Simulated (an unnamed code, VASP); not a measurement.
**BP in VASP and in the unnamed code**

```
B P
1.0
     0.00000    2.15542    2.15542
     2.15542    0.00000    2.15542
     2.15542    2.15542    0.00000
B P
1 1
Direct
  0.00000 0.00000 0.00000
  0.50000 0.50000 0.50000
```

Alike in both runs: task single point; functional PBE; k mesh 8 × 8 × 8; occupations fermi-dirac, width 0.02 eV; no spin polarisation.

```csv
,VASP,unnamed code
version,VASP 6.6.1,unnamed code
potentials or method,"VASP PAW PBE potentials, release 64 (B, P)",plane waves
plane-wave cutoff (eV),500,420
valence electrons in the cell,8,8
```

The unnamed code gave:

```
pressure (GPa) : -0.2
```

Question: Estimate VASP's values.

Answer: Pressure (GPa): -0.4.

With one functional, cell and mesh, what is left measures potentials, basis and numerics.

How long it took:

- unnamed code: 2 s of wall time on 4 threads (processor not recorded), started by `dft run input.yaml --threads 4 --pin off --max-ram 3686MiB --backend cpu --events-out ev --progress --plain --runs-dir out`.

Each run was timed once on a shared host, so it is rough. A run may also have computed things that aren't shown. The unnamed code was a development build.
